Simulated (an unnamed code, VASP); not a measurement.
# One calculation of Al15Cu8, two programs

```
Al Cu
1.0
     0.00000    6.04994    4.88659
     6.04994    0.00000    4.88659
     6.04994    6.04994    0.00000
Al Cu
15 8
Direct
  0.08537 0.92663 0.24351
  0.34591 0.13484 0.50918
  0.83937 0.63093 0.01439
  0.97644 0.46888 0.67842
  0.28824 0.77362 0.87302
  0.49987 0.98875 0.15911
  0.76936 0.26159 0.38536
  0.97662 0.46893 0.37512
  0.28821 0.77378 0.56424
  0.49978 0.98868 0.85162
  0.76937 0.26146 0.08278
  0.13374 0.33034 0.01750
  0.41184 0.62631 0.23048
  0.66698 0.84816 0.49194
  0.83110 0.14285 0.76251
  0.13222 0.12103 0.37415
  0.35836 0.39212 0.61610
  0.62970 0.62300 0.87699
  0.89872 0.85153 0.11890
  0.13224 0.12091 0.87174
  0.35893 0.39181 0.13246
  0.62959 0.62295 0.36951
  0.89850 0.85188 0.62975
```

Alike in both runs: functional PBE; k mesh 1 × 1 × 1; occupations methfessel-paxton of order 1, width 0.1 eV; no spin polarisation.

The unnamed code relaxed the structure, and its values are those at the end. VASP's run is a single point on that final structure, the one shown.

|  | VASP | unnamed code |
| --- | --- | --- |
| version | VASP 6.6.1 | unnamed code |
| potentials or method | VASP PAW PBE potentials, release 64 (Al, Cu) | plane-wave PAW DFT |
| plane-wave cutoff (eV) | 520 | 420 |
| valence electrons in the cell | 133 | 197 |

|  | VASP | unnamed code | unnamed code less VASP |
| --- | --- | --- | --- |
| rms of the force components (eV/Å) | 0.006 | 0.002 | -0.0040 |

With one functional, cell and mesh, what is left measures potentials, basis and numerics. VASP's potentials hold 133 valence electrons a cell and the unnamed code's 197, so a difference there can come from the potentials and not from the codes.

The k mesh is coarse, so the values compare programs but aren't converged.

Time and hardware:

- unnamed code: 4.4 s of wall time on 8 threads of an AMD EPYC 9R45 (Zen 5), started by `dft run input.yaml --threads 8 --pin off --max-ram 18841MiB --backend cpu --events-out ev --progress --plain --runs-dir out`.

Each time is that of a single run on a shared host, so it is rough. The unnamed code's time covers its whole relaxation, of 13 steps. The unnamed code was a development build.
